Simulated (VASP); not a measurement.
## Hg: single point with revPBE

Crystal: Hg.

```
Hg
1.0
     0.00000    5.25624    5.25624
     5.25624    0.00000    5.25624
     5.25624    5.25624    0.00000
Hg
2
Direct
  0.12500 0.12500 0.12500
  0.87500 0.87500 0.87500
```

```json
{
 "Program": "VASP 6.6.1",
 "Task": "single point",
 "Functional": "revPBE",
 "Potentials or basis": "VASP PAW PBE potentials, release 64 (Hg)",
 "Cutoff": "500 eV",
 "k mesh": "6 × 6 × 6",
 "Occupations": "fermi-dirac, width 0.1 eV",
 "Spin": "no spin polarisation",
 "Dipole correction": "no",
 "Further INCAR settings": "ALGO = Normal; EDIFF = 1e-06; NBANDS = 19"
}
```

The pressure is 0.0 GPa. The band gap on the k mesh is 4.17 eV (least direct gap 4.60 eV).

Levels at points of the mesh, in eV from the valence-band top:
```
           k point  band 10  band 11  band 12  band 13  band 14  band 15
(0.00, 0.00, 0.00)    -3.65    -1.13     0.00     5.23     5.23     5.23
(0.50, 0.00, 0.00)    -3.65    -0.87    -0.33     4.31     4.88     4.88
(0.50, 0.50, 0.00)    -3.64    -0.61    -0.61     4.49     4.49     5.13
```

It took 54 s on 1 thread of Intel(R) Xeon(R) Processor (Emerald Rapids), with other jobs on the host, peak memory 0.41 GiB.

Caveat: the PAW data sets were made with another functional, which shifts forces and pressure a little; spin-orbit coupling is left out, which moves the levels of the heavy elements. A k mesh can miss the band edges.
